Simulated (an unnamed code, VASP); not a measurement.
**AlRu: VASP beside the unnamed code**

```xyz
4
Lattice="-2.9764 0.0000 -2.9764 0.0000 -2.9764 -2.9764 -2.9764 -2.9764 0.0000" Properties=species:S:1:pos:R:3 pbc="T T T"
Al    0.0000   -0.0250    0.0000
Al   -2.9764   -2.9514   -2.9764
Ru   -1.4882   -1.4882   -1.4882
Ru   -4.4646   -4.4646   -4.4646
```

Change from the starting cell: mode 10 (344.1 1/cm) frozen in, largest displacement +0.025 Å.

Alike in both runs: task single point; functional PBEsol; k mesh 18 × 18 × 18; occupations gaussian, width 0.15 eV; no spin polarisation.

|  | VASP | unnamed code |
| --- | --- | --- |
| version | VASP 6.6.1 | unnamed code |
| potentials or method | VASP PAW PBE potentials, release 64 (Al, Ru_pv) | scalar-relativistic, plane waves, PAW |
| plane-wave cutoff (eV) | 520 | 420 |
| valence electrons in the cell | 34 | 38 |

```tsv
	VASP	unnamed code	unnamed code less VASP
gap on the k mesh at the Fermi level (eV)	none	none	-
pressure (GPa)	0.1	0.0	-0.08
rms of the force components (eV/Å)	0.121	0.120	-0.0005
```

VASP's potentials were made for PBE, not for PBEsol. Atom by atom the forces differ by 0.000 eV/Å (rms over components). A gap of «none» marks a metal or a gap that the smearing closes. VASP's potentials hold 34 valence electrons a cell and the unnamed code's 38, so a difference there can come from the potentials and not from the codes.

Cost of the runs:

- unnamed code: 16 s of wall time on 2 threads of an Intel Xeon Platinum 8259CL (Skylake/Cascade Lake), started by `dft run input.yaml --threads 2 --pin off --max-ram 5120MiB --backend cpu --events-out ev --progress --plain --runs-dir out`.

Each time is that of a single run on a host shared with other jobs, which can slow it. A time includes anything else that the run computed. The unnamed code was a development build.
